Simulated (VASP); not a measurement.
# YBi2F6 in VASP: single point with PBE

Aim: the single point of YBi2F6 with PBE.

Everything below comes from runs of VASP 6.6.1. Logs are shortened: lines on timing, memory, paths and dates and some standing lists are left out, and cuts for length are marked.

## (1) The cell of the first run

The typed cell holds 9 atoms: a = 6.410 Å, b = 6.410 Å, c = 3.668 Å, α = 90.00°, β = 90.00°, γ = 60.00°.

## (2) Single point, PBE

File INCAR:

```
ALGO     = Normal         # electronic algorithm
EDIFF    = 1E-6           # SCF threshold, eV
ENCUT    = 520            # plane-wave cutoff, eV
GGA      = PE             # functional
ISIF     = 2              # what is computed and relaxed
ISMEAR   = -1             # smearing method
LASPH    = T              # aspherical terms in the spheres
LCHARG   = F              # write CHGCAR
LREAL    = F              # projectors in reciprocal space
LWAVE    = F              # write WAVECAR
NBANDS   = 52             # bands
NELM     = 60             # most SCF steps
PREC     = Accurate       # precision mode
SIGMA    = 0.1            # smearing width, eV
```

File KPOINTS:

```
k-points
0
Gamma
  6 6 9
```

File POSCAR:

```
YBi2F6
1.0
    3.2051840000      5.5515400000      0.0000000000
   -3.2051840000      5.5515400000      0.0000000000
    0.0000000000      0.0000000000      3.6675110000
Bi Y F
2 1 6
Direct
    0.3333000000      0.3334000000      0.5000000000
    0.6667000000      0.6666000000      0.5000000000
    0.0000000000      0.0000000000      0.0000000000
    0.2330000000      0.7670000000      0.5000000000
    0.7670000000      0.0000000000      0.5000000000
    0.0000000000      0.2330000000      0.5000000000
    0.6620000000      0.3380000000      0.0000000000
    0.3380000000      0.0000000000      0.0000000000
    0.0000000000      0.6620000000      0.0000000000
```

Potentials or basis: VASP PAW PBE potentials, release 64 (Bi_d, Y_sv, F).

Run with:

```
cat potpaw_PBE.64/Bi_d/POTCAR potpaw_PBE.64/Y_sv/POTCAR potpaw_PBE.64/F/POTCAR > POTCAR
mpirun -np 1 vasp_std > vasp.out
```

OUTCAR:

```text
EDIFF = 1E-6
   ENCUT = 520
   GGA = PE
   ISIF = 2
   ISMEAR = -1
   LASPH = T
   LREAL = F
   NELM = 60
   PREC = Accurate

 ion  position               nearest neighbor table
   1  0.333  0.333  0.500-   4 2.52   6 2.52   5 2.52   9 2.80   9 2.80   7 2.80   7 2.80   8 2.80
                             8 2.80   2 3.70   2 3.70   2 3.70   3 4.13   3 4.13   3 4.13   3 4.13
   2  0.667  0.667  0.500-   6 2.52   4 2.52   5 2.52   7 2.80   7 2.80   9 2.80   9 2.80   8 2.80
                             8 2.80   1 3.70   1 3.70   1 3.70   3 4.13   3 4.13   3 4.13   3 4.13
   3  0.000  0.000  0.000-   8 2.17   9 2.17   7 2.17   6 2.37   5 2.37   5 2.37   6 2.37   4 2.37
                             4 2.37   2 4.13   2 4.13   1 4.13   1 4.13   2 4.13   1 4.13   2 4.13
   4  0.233  0.767  0.500-   3 2.37   3 2.37   1 2.52   2 2.52
   5  0.767  0.000  0.500-   3 2.37   3 2.37   2 2.52   1 2.52
   6  0.000  0.233  0.500-   3 2.37   3 2.37   2 2.52   1 2.52
   7  0.662  0.338  0.000-   3 2.17   2 2.80   2 2.80   1 2.80   1 2.80
   8  0.338  0.000  0.000-   3 2.17   1 2.80   1 2.80   2 2.80   2 2.80
   9  0.000  0.662  0.000-   3 2.17   1 2.80   1 2.80   2 2.80   2 2.80

  LATTYP: Found a hexagonal cell.
 ALAT       =     6.4103666701
 C/A-ratio  =     0.5721218752

  Lattice vectors:

 A1 = (   3.2051840000,  -5.5515400000,   0.0000000000)
 A2 = (   3.2051840000,   5.5515400000,   0.0000000000)
 A3 = (   0.0000000000,   0.0000000000,   3.6675110000)

Analysis of symmetry for initial positions (statically):
=====================================================================
 Subroutine PRICEL returns:
 Original cell was already a primitive cell.

 Routine SETGRP: Setting up the symmetry group for a
 hexagonal supercell.

 Subroutine GETGRP returns: Found  4 space group operations
 (whereof  4 operations were pure point group operations)
 out of a pool of 24 trial point group operations.

The static configuration has the point symmetry C_2v.

Analysis of symmetry for dynamics (positions and initial velocities):
=====================================================================
 Subroutine PRICEL returns:
 Original cell was already a primitive cell.

 Routine SETGRP: Setting up the symmetry group for a
 hexagonal supercell.

 Subroutine GETGRP returns: Found  4 space group operations
 (whereof  4 operations were pure point group operations)
 out of a pool of 24 trial point group operations.

The dynamic configuration has the point symmetry C_2v.

 Subroutine INISYM returns: Found  4 space group operations
 (whereof  4 operations are pure point group operations),
 and found     1 'primitive' translations

----------------------------------------------------------------------------------------

                                     Primitive cell

  volume of cell :     130.5172

  direct lattice vectors                    reciprocal lattice vectors
     3.205184000  5.551540000  0.000000000     0.155997284  0.090065099  0.000000000
    -3.205184000  5.551540000  0.000000000    -0.155997284  0.090065099  0.000000000
     0.000000000  0.000000000  3.667511000     0.000000000  0.000000000  0.272664486

  length of vectors
     6.410366670  6.410366670  3.667511000     0.180130161  0.180130161  0.272664486

  position of ions in fractional coordinates (direct lattice)
     0.333300000  0.333400000  0.500000000
     0.666700000  0.666600000  0.500000000
     0.000000000  0.000000000  0.000000000
     0.233000000  0.767000000  0.500000000
     0.767000000  0.000000000  0.500000000
     0.000000000  0.233000000  0.500000000
     0.662000000  0.338000000  0.000000000
     0.338000000  0.000000000  0.000000000
     0.000000000  0.662000000  0.000000000

  ion indices of the primitive-cell ions
   primitive index   ion index
                 1           1
                 2           2
                 3           3
                 4           4
                 5           5
                 6           6
                 7           7
                 8           8
                 9           9

----------------------------------------------------------------------------------------

 KPOINTS: k-points

Automatic generation of k-mesh.
 Grid dimensions read from file:
 generate k-points for:    6    6    9

 Generating k-lattice:

  Cartesian coordinates                     Fractional coordinates (reciprocal lattice)
     0.025999547  0.015010850  0.000000000     0.166666667  0.000000000  0.000000000
    -0.025999547  0.015010850  0.000000000     0.000000000  0.166666667  0.000000000
     0.000000000  0.000000000  0.030296054     0.000000000  0.000000000  0.111111111

  Length of vectors
     0.030021693  0.030021693  0.030296054

  Shift w.r.t. Gamma in fractional coordinates (k-lattice)
     0.000000000  0.000000000  0.000000000

 Subroutine IBZKPT returns following result:
 ===========================================

 Found     65 irreducible k-points:

 Following reciprocal coordinates:
            Coordinates               Weight
  0.000000  0.000000  0.000000      1.000000
  0.166667  0.000000  0.000000      4.000000
  0.000000  0.166667  0.000000      2.000000
  0.333333 -0.000000  0.000000      4.000000
 -0.000000  0.333333  0.000000      2.000000
  0.500000  0.000000  0.000000      2.000000
[... 16 lines left out ...]
  0.500000  0.166667  0.111111      8.000000
  0.333333  0.500000  0.111111      8.000000
 [... further k-points ...]
   k-points           NKPTS =     65   k-points in BZ     NKDIM =     65   number of bands    NBANDS=     52
   number of dos      NEDOS =    301   number of ions     NIONS =      9
   total plane-waves  NPLWV =  64512
   dimension x,y,z NGX =    48 NGY =   48 NGZ =   28
   dimension x,y,z NGXF=    96 NGYF=   96 NGZF=   56
   ions per type =               2   1   6
   NGX,Y,Z   is equivalent  to a cutoff of  12.45, 12.45, 12.69 a.u.
   NGXF,Y,Z  is equivalent  to a cutoff of  24.90, 24.90, 25.38 a.u.
 SYSTEM =  unknown system
   PREC   = accura    normal or accurate (medium, high low for compatibility)
   ISTART =      0    job   : 0-new  1-cont  2-samecut
   ICHARG =      2    charge: 1-file 2-atom 10-const
   ISPIN  =      1    spin polarized calculation?
   LNONCOLLINEAR =      F non collinear calculations
   LSORBIT =      F    spin-orbit coupling
   LASPH  =      T    aspherical Exc in radial PAW
   ENCUT  =  520.0 eV  38.22 Ry    6.18 a.u.  11.92 11.92  6.82*2*pi/ulx,y,z
   NELM   =     60;   NELMIN=  2; NELMDL= -5     # of ELM steps
   EDIFF  = 0.1E-05   stopping-criterion for ELM
   LREAL  =      F    real-space projection
   EDIFFG = 0.1E-04   stopping-criterion for IOM
   NSW    =      0    number of steps for IOM
   IBRION =     -1    ionic relax: 0-MD 1-quasi-New 2-CG
   NFREE  =      0    steps in history (QN), initial steepest desc. (CG)
   ISIF   =      2    stress and relaxation
   ISYM   =      2    0-nonsym 1-usesym 2-fastsym
   POTIM  = 0.5000    time-step for ionic-motion
   TEBEG  =    0.0;   TEEND  =   0.0 temperature during run
   PSTRESS=    0.0 pullay stress
   NELECT =      83.0000    total number of electrons
   NUPDOWN=      -1.0000    fix difference up-down
   EMIN   =  10.00;   EMAX   =-10.00  energy-range for DOS
   EFERMI =   0.00;   METHOD = LEGACY
   ISMEAR =    -1;   SIGMA  =   0.10  broadening in eV -4-tet -1-fermi 0-gaus
   EFERMI_NEDOS =   21; number of points for ismear=-14 and -15
   IALGO  =     38    algorithm
   IMIX   =      4    mixing-type and parameters
     AMIX     =   0.40;   BMIX     =  1.00
     AMIX_MAG =   1.60;   BMIX_MAG =  1.00
  volume/ion in A,a.u.               =      14.50        97.86
  Fermi-wavevector in a.u.,A,eV,Ry     =   1.407813  2.660380 26.965888  1.981937
  Thomas-Fermi vector in A             =   2.530034
   LORBIT       =      0    0 simple, 1 ext, 2 COOP (PROOUT), +10 PAW based schemes
   GGA     = PE    functional components
   LHFCALC =     F    Hartree Fock is set to
   AEXX    =    0.0000 exact exchange contribution
   IVDW    =     0    specifies the selected vdW correction
   LEPSILON=     F    determine dielectric tensor
   LRPA    =     F    only Hartree local field effects (RPA)
 non-spin polarized calculation
  energy-cutoff  :      520.00
  volume of cell :      130.52
 maximum number of plane-waves:      3537
   NGX = 23   NGY = 23   NGZ = 13

 number of electron      82.9999966 magnetization

 Free energy of the ion-electron system (eV)
  ---------------------------------------------------
  ext. energy  EPLUGINS =         0.00000000
  ---------------------------------------------------
  free energy    TOTEN  =       -47.56083451 eV

  energy without entropy =      -47.43700994  energy(sigma->0) =      -47.49892223

 E-fermi :   6.5801     XC(G=0): -10.5950

 val. band max:        6.5710210571   @ k =   0.0000   0.1667   0.0000
 cond. band min:       6.6046699737   @ k =  -0.3333   0.3333   0.3333
 fundamental gap:      0.0336489166
 Fermi energy:         6.5801071246

 k-point     1 :       0.0000    0.0000    0.0000
  band No.  band energies     occupation
      1     -36.5969      2.00000
      2     -19.2416      2.00000
      3     -19.2408      2.00000
      4     -19.0304      2.00000
      5     -18.1839      2.00000
      6     -18.1831      2.00000
[... 44 lines left out ...]
     51      11.7033      0.00000
     52      12.5220      0.00000

 k-point     2 :       0.1667    0.0000    0.0000
  band No.  band energies     occupation
      1     -36.5969      2.00000
      2     -19.2482      2.00000
      3     -19.2365      2.00000
      4     -19.0222      2.00000
      5     -18.2100      2.00000
      6     -18.1935      2.00000
[... 44 lines left out ...]
     51      11.7092      0.00000
     52      12.7523      0.00000
[... 1153 lines left out ...]
     51      11.7725      0.00000
     52      13.1214      0.00000

 k-point    24 :       0.3333    0.5000    0.1111
  band No.  band energies     occupation
      1     -36.5936      2.00000
      2     -19.2204      2.00000
      3     -19.1930      2.00000
      4     -19.0850      2.00000
      5     -18.2916      2.00000
      6     -18.2531      2.00000
[... 44 lines left out ...]
     51      11.7725      0.00000
     52      13.1218      0.00000

 [... further k-points ...]

------------------------ aborting loop because EDIFF is reached ----------------------------------------

  FORCE on cell =-STRESS in cart. coord.  units (eV):
  Direction    XX          YY          ZZ          XY          YZ          ZX
  --------------------------------------------------------------------------------------
  -------------------------------------------------------------------------------------
  Total        9.4386453      9.4359979      0.7817019     -0.0022882      0.0000000      0.0000000
  in kB      115.8650326    115.8325340      9.5958600     -0.0280891      0.0000000      0.0000000
  external PRESSURE =      80.4311422 kB  Pullay stress =       0.0000000 kB

 VOLUME and BASIS-vectors are now :
 -----------------------------------------------------------------------------
  energy-cutoff  :      520.00
  volume of cell :      130.52
      direct lattice vectors                 reciprocal lattice vectors
     3.205184000  5.551540000  0.000000000     0.155997284  0.090065099  0.000000000
    -3.205184000  5.551540000  0.000000000    -0.155997284  0.090065099  0.000000000
     0.000000000  0.000000000  3.667511000     0.000000000  0.000000000  0.272664486

 POSITION                                       TOTAL-FORCE (eV/Angst)
 -----------------------------------------------------------------------------------
     -0.00032      3.70121      1.83376         0.000126      0.000786      0.000000
      0.00032      7.40187      1.83376         0.000618      0.000503      0.000000
      0.00000      0.00000      0.00000        -0.000280     -0.000485      0.000000
     -1.71157      5.55154      1.83376         0.067987     -0.000376      0.000000
      2.45838      4.25803      1.83376        -0.035004     -0.060629      0.000000
     -0.74681      1.29351      1.83376        -0.034319      0.058691      0.000000
      1.03848      5.55154      0.00000        -0.424718      0.000263      0.000000
      1.08335      1.87642      0.00000         0.213003      0.368932      0.000000
     -2.12183      3.67512      0.00000         0.212586     -0.367685      0.000000
 -----------------------------------------------------------------------------------
    total drift:                                0.000003     -0.000020     -0.000000

  FREE ENERGIE OF THE ION-ELECTRON SYSTEM (eV)
  ---------------------------------------------------
  free  energy   TOTEN  =       -47.5608345117 eV

  energy  without entropy=      -47.4370099414  energy(sigma->0) =      -47.49892223
```

Run time: 7.5 min. Hardware: 1 thread of Intel Xeon (Emerald Rapids), shared host; peak memory 0.51 GiB.

Results:

* Free energy: -47.5608 eV
* Pressure: 8.0 GPa
* Largest force: 0.426 eV/Å
* Band gap on the k mesh: zero (an odd number of electrons rules out a gap without spin polarisation)

Forces in eV/Å, atoms in the order of the input:
```
Bi   0.000  0.001  0.000
Bi   0.001  0.001  0.000
Y    0.000  0.000  0.000
F    0.068  0.000  0.000
F   -0.035 -0.061  0.000
F   -0.034  0.059  0.000
F   -0.425  0.000  0.000
F    0.213  0.369  0.000
F    0.213 -0.368  0.000
```

Caveat: the stress differs along the axes, from 1 to 12 GPa; spin-orbit coupling is left out, which moves the levels of the heavy elements; an odd number of electrons without spin polarisation forces a metal; a magnetic or distorted state may lie lower.

The gap in the log of VASP goes by the Fermi energy; the results here count the filled bands.